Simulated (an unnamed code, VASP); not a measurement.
SiO2 in VASP and in the unnamed code

```
CELL_PARAMETERS angstrom
4.94608 0.00001 -0.00002
0.00001 4.94661 -0.00003
-0.00002 -0.00004 6.87663
ATOMIC_POSITIONS crystal
Si 0.30412 0.30397 0.00000
Si 0.19588 0.80397 0.24998
Si 0.69588 0.69603 0.50001
Si 0.80412 0.19603 0.75001
O 0.23780 0.11254 0.18300
O 0.38718 0.73708 0.43296
O 0.76217 0.88746 0.68301
O 0.61284 0.26294 0.93300
O 0.73781 0.38746 0.56701
O 0.88718 0.76292 0.31703
O 0.26217 0.61254 0.06698
O 0.11284 0.23705 0.81701
```

Change from the starting cell: atom 8 moved 0.15 Å; relaxed back.

Alike in both runs: functional LDA; k mesh 4 × 4 × 4; occupations gaussian, width 0.05 eV; no spin polarisation.

The unnamed code relaxed the structure, and its values are those at the end. VASP's run is a single point on that final structure, the one shown.

|  | VASP | unnamed code |
| --- | --- | --- |
| version | VASP 6.6.1 | unnamed code |
| potentials or method | VASP PAW LDA potentials, release 64 (Si, O) | scalar-relativistic, plane waves, PAW |
| plane-wave cutoff (eV) | 600 | 420 |
| valence electrons in the cell | 64 | 64 |

|  | VASP | unnamed code | unnamed code less VASP |
| --- | --- | --- | --- |
| gap on the k mesh at the Fermi level (eV) | 5.55 | 5.55 | -0.004 |
| least direct gap on the mesh (eV) | 5.55 | 5.55 | -0.004 |
| pressure (GPa) | 0.3 | 0.0 | -0.33 |
| rms of the force components (eV/Å) | 0.014 | 0.000 | -0.0135 |

LDA's correlation is that of Perdew and Zunger in VASP and of Perdew and Wang (1992) in the unnamed code.

Run times:

|  | VASP | unnamed code |
| --- | --- | --- |
| wall time | not given | 103 s |
| run on | 1 core | 2 threads |
| processor | AMD EPYC 9755 | Arm Neoverse V2 |
| launch command | `mpirun -np 1 vasp_std > vasp.out` | `dft run input.yaml --threads 2 --pin off --max-ram 5120MiB --backend cpu --events-out ev --progress --plain --runs-dir out` |

Each run was timed once on a host shared with other jobs, which can slow it. The unnamed code's time covers its whole relaxation, of 7 steps. The unnamed code was a development build.
